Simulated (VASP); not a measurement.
A run of VASP 6.6.1 is set up as follows.

The input INCAR:

```
SYSTEM = AlP
ALGO = Normal
DIPOL = 0.5 0.5 0.374
EDIFF = 1E-6
ENCUT = 400
GGA = PE
GGA_COMPAT = .FALSE.
IDIPOL = 3
ISIF = 2
ISMEAR = 0
IVDW = 12
LASPH = .TRUE.
LCHARG = .FALSE.
LDIPOL = .TRUE.
LREAL = .FALSE.
LWAVE = .FALSE.
NBANDS = 16
NELM = 120
NELMDL = -8
PREC = Accurate
SIGMA = 0.05
```

The input KPOINTS:

```
k-points
0
G
  9 9 1
  0 0 0
```

File POSCAR:

```
AlP
1.0
    3.9263063743      0.0000000000      0.0000000000
   -1.9631531871      3.4002810632      0.0000000000
    0.0000000000      0.0000000000     17.5175104706
Al P
2 2
Direct
    0.3333333333      0.6666666667      0.2573856167
    0.8333333333      1.0000000000      0.4919369385
    0.6666666667      0.3333333333      0.2568858176
    1.1666666667      0.6666666667      0.4914371394
```

Potentials or basis: VASP PAW PBE potentials, release 64 (Al, P).

The run is started by

```bash
$ cat potpaw_PBE.64/Al/POTCAR potpaw_PBE.64/P/POTCAR > POTCAR
$ mpirun -np 1 vasp_std > vasp.out
```

(1) What does it give for the dispersion energy per atom?

(2) What does it give for the largest force?

(3) Predict the band gap on the k mesh.

## Answers

(1) -0.168 eV.

(2) 0.141 eV/Å.

(3) 2.09 eV (least direct gap 2.15 eV).

Caveat: the cell differs from its parent crystal (layers slid over each other).

Run time: the PBE+D3(BJ) single point behind this (4 atoms in its input) needed 3.5 min (wall time) on one MPI rank of Intel Xeon (Emerald Rapids). The host was shared with other jobs, which can slow a run.
